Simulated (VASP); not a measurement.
Write the native input for VASP 6.6.1 that does the following.

* Task: single point
* Functional: r2SCAN
* Dispersion: rVV10
* Potentials or basis: VASP PAW PBE potentials, release 64 (W_sv, C)
* Cutoff: 660 eV
* k mesh: 18 × 18 × 14
* Occupations: gaussian, width 0.1 eV
* Spin: no spin polarisation
* Dipole correction: no
* Further INCAR settings: ALGO = Normal; EDIFF = 1e-06; NBANDS = 16

WC:

```
CELL_PARAMETERS angstrom
2.90686 0.00000 0.00000
-1.45343 2.51742 0.00000
0.00000 0.00000 2.83347
ATOMIC_POSITIONS crystal
W 0.00000 0.00000 0.00000
C 0.33333 0.66667 0.50000
```

The input as run:

POSCAR

```
WC
1.0
    2.9068629653      0.0000000000      0.0000000000
   -1.4534314826      2.5174171732      0.0000000000
    0.0000000000      0.0000000000      2.8334741845
W C
1 1
Direct
    0.0000000000      0.0000000000      0.0000000000
    0.3333333333      0.6666666667      0.5000000000
```

INCAR.step1

```
SYSTEM = WC
PREC = Accurate
ENCUT = 660
ISMEAR = 0
SIGMA = 0.1
LREAL = .FALSE.
LASPH = .TRUE.
NELM = 120
NBANDS = 16
GGA = PE
ALGO = Normal
EDIFF = 1E-5
LWAVE = .TRUE.
LCHARG = .FALSE.
GGA_COMPAT = .FALSE.
```

INCAR.step2

```
SYSTEM = WC
PREC = Accurate
ENCUT = 660
EDIFF = 1E-6
ISMEAR = 0
SIGMA = 0.1
LREAL = .FALSE.
LASPH = .TRUE.
NELM = 120
ALGO = Normal
ISIF = 2
LWAVE = .FALSE.
LCHARG = .FALSE.
METAGGA = R2SCAN
LMIXTAU = .TRUE.
LUSE_VDW = .TRUE.
IVDW_NL = 2
BPARAM = 11.95
CPARAM = 0.0093
NBANDS = 16
ISTART = 1
GGA_COMPAT = .FALSE.
```

KPOINTS

```
regular mesh
0
G
  18 18 14
  0 0 0
```

Potentials or basis: VASP PAW PBE potentials, release 64 (W_sv, C).

Command:

```sh
$ cat potpaw_PBE.64/W_sv/POTCAR potpaw_PBE.64/C/POTCAR > POTCAR
$ cp INCAR.step1 INCAR
$ mpirun -np 1 vasp_std > vasp.out
$ cp INCAR.step2 INCAR
$ mpirun -np 1 vasp_std > vasp.out
```

Results of the run:

```json
{
 "Pressure": "2.2 GPa",
 "Band gap on the k mesh": "zero (bands 9 and 10 overlap by 1.32 eV)"
}
```

Caveat: the PAW data sets were made with another functional, which shifts forces and pressure a little; spin-orbit coupling is left out, which moves the levels of the heavy elements.

Wall time 3.5 min on 1 thread of Intel Xeon 8481C, on a shared host, peak memory 0.33 GiB.
